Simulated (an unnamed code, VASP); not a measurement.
Given: the input of a run of VASP 6.6.1 on Na3Cl.

INCAR

```
SYSTEM = Na3Cl
ALGO = Normal
EDIFF = 1E-6
ENCUT = 520
GGA = PS
ISIF = 2
ISMEAR = -1
LASPH = .TRUE.
LCHARG = .FALSE.
LREAL = .FALSE.
LWAVE = .FALSE.
NBANDS = 22
NELM = 100
PREC = Accurate
SIGMA = 0.05
```

File KPOINTS:

```
k-points
0
G
  8 8 3
  0 0 0
```

File POSCAR:

```
Na3Cl
1.0
    3.5322955106      0.0000000000      0.0000000000
    0.0000000000      3.5322955106      0.0000000000
    0.0000000000      0.0000000000      9.6118080365
Cl Na
1 3
Direct
    0.0000000000      0.0000000000      0.0000000000
    0.5000000000      0.5000000000      0.1743329800
    0.5000000000      0.5000000000      0.8256670200
    0.0000000000      0.0000000000      0.5000000000
```

Potentials or basis: VASP PAW PBE potentials, release 64 (Cl, Na_pv).

Run with:

```bash
$ cat potpaw_PBE.64/Cl/POTCAR potpaw_PBE.64/Na_pv/POTCAR > POTCAR
$ mpirun -np 1 vasp_std > vasp.out
```

Question: Set up the same calculation for the unnamed code. Potentials there: all-electron LAPW, scalar-relativistic.

Answer: As run (the cutoff follows the program's own potentials):

input.yaml

```yaml
crystal:
  lattice:
    - [3.5322955106, 0.0, 0.0]
    - [0.0, 3.5322955106, 0.0]
    - [0.0, 0.0, 9.6118080365]
  atoms:
    - { symbol: Cl, position: [0.0, 0.0, 0.0] }
    - { symbol: Na, position: [0.5, 0.5, 0.17433298] }
    - { symbol: Na, position: [0.5, 0.5, 0.82566702] }
    - { symbol: Na, position: [0.0, 0.0, 0.5] }
kpoints:
  mp_grid: { grid: [8, 8, 3] }
scf:
  occupations: { method: fermi_dirac, width: 0.05 }
hamiltonian:
  xc: pbesol
  pseudopotentials: { kind: all_electron, lapw: { basis_error: 0.001 } }
output:
  forces: true
  stress: true
  eigenvalues: true
```

Potentials or basis: all-electron LAPW, scalar-relativistic.

Launch:

```bash
$ dft run input.yaml --threads 2 --pin off --max-ram 8192MiB --backend cpu --events-out ev --progress --plain --runs-dir out
```

Both were run:

|  | VASP | unnamed code | unnamed code less VASP |
| --- | --- | --- | --- |
| gap on the k mesh at the Fermi level (eV) | none | none | - |
| pressure (GPa) | -0.4 | -0.4 | +0.03 |
| rms of the force components (eV/Å) | 0.011 | 0.009 | -0.0016 |

VASP's potentials were made for PBE, not for PBEsol. Atom by atom the forces differ by 0.002 eV/Å (rms over components). A gap of «none» marks a metal or a gap that the smearing closes. The unnamed code ran all-electron here, and VASP with PAW potentials.

Run times:

- unnamed code: 5.3 s of wall time on 2 threads of an Arm Neoverse V2, started by `dft run input.yaml --threads 2 --pin off --max-ram 8192MiB --backend cpu --events-out ev --progress --plain --runs-dir out`.

Each time is that of a single run on a host shared with other jobs, which can slow it. A time includes anything else that the run computed. The unnamed code was a development build. These times show the scale of the cost.
